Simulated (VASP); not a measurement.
Wanted: the native input for a VASP 6.6.1 run.

* Task: single point
* Functional: PBE-based screened hybrid with 25 % exact exchange
* Potentials or basis: VASP PAW PBE potentials, release 64 (Cd, S)
* Cutoff: 520 eV
* k mesh: 4 × 4 × 3
* Occupations: fermi-dirac, width 0.05 eV
* Spin: no spin polarisation
* Dipole correction: no
* Grid for exact exchange (PRECFOCK): Normal
* Share of exact exchange: 0.25
* Further INCAR settings: ALGO = Normal; EDIFF = 1e-06; NBANDS = 16
* Screening parameter: 0.4 1/Å

Crystal: CdS.

```xyz
2
Lattice="4.2612 0.0000 0.0000 -2.1306 3.6903 0.0000 0.0000 0.0000 5.8042" Properties=species:S:1:pos:R:3 pbc="T T T"
Cd    0.0000    0.0000    2.5695
S     2.1306    1.2301    2.5208
```

One way to write it, as run:

POSCAR

```
CdS
1.0
    4.2611695877      0.0000000000      0.0000000000
   -2.1305847939      3.6902811128      0.0000000000
    0.0000000000      0.0000000000      5.8041729400
Cd S
1 1
Direct
    0.0000000000      0.0000000000      0.4426919200
    0.6666666667      0.3333333333      0.4343080800
```

INCAR.step1

```
SYSTEM = CdS
ALGO     = Normal         ! electronic algorithm
EDIFF    = 1E-5           ! SCF threshold, eV
ENCUT    = 520            ! plane-wave cutoff, eV
GGA      = PE             ! functional
ISIF     = 2              ! what is computed and relaxed
ISMEAR   = -1             ! smearing method
LASPH    = .TRUE.         ! aspherical terms in the spheres
LREAL    = .FALSE.        ! projectors in reciprocal space
LWAVE    = .TRUE.         ! write WAVECAR
NBANDS   = 16             ! bands
NELM     = 80             ! most SCF steps
PREC     = Accurate       ! precision mode
SIGMA    = 0.05           ! smearing width, eV
```

INCAR.step2

```
SYSTEM = CdS
AEXX     = 0.25           ! exact-exchange fraction
ALGO     = Normal         ! electronic algorithm
EDIFF    = 1E-6           ! SCF threshold, eV
ENCUT    = 520            ! plane-wave cutoff, eV
GGA      = PE             ! functional
HFSCREEN = 0.4            ! screening, 1/A
ISIF     = 2              ! what is computed and relaxed
ISMEAR   = -1             ! smearing method
ISTART   = 1            
LASPH    = .TRUE.         ! aspherical terms in the spheres
LCHARG   = .TRUE.         ! write CHGCAR
LELF     = .TRUE.         ! ELF
LHFCALC  = .TRUE.         ! exact exchange
LREAL    = .FALSE.        ! projectors in reciprocal space
LVHAR    = .TRUE.       
LWAVE    = .FALSE.        ! write WAVECAR
NBANDS   = 16             ! bands
NELM     = 80             ! most SCF steps
PREC     = Accurate       ! precision mode
PRECFOCK = Normal       
SIGMA    = 0.05           ! smearing width, eV
```

KPOINTS

```
k-points
0
G
  4 4 3
  0 0 0
```

Potentials or basis: VASP PAW PBE potentials, release 64 (Cd, S).

Launch:

```sh
$ cat potpaw_PBE.64/Cd/POTCAR potpaw_PBE.64/S/POTCAR > POTCAR
$ cp INCAR.step1 INCAR
$ mpirun -np 1 vasp_std > vasp.out
$ cp INCAR.step2 INCAR
$ mpirun -np 1 vasp_std > vasp.out
```

Results of the run:

- Pressure: -0.4 GPa
- Largest force: 0.012 eV/Å
- Band gap on the k mesh: 2.12 eV

Caveat: the k points lie up to 0.43 Å⁻¹ apart; the PAW data sets were made with another functional, which shifts forces and pressure a little.

Wall time 9.2 min on 1 thread of Intel(R) Xeon(R) Platinum 8259CL CPU @ 2.50GHz (Skylake/Cascade Lake), with other jobs on the host, peak memory 0.33 GiB.
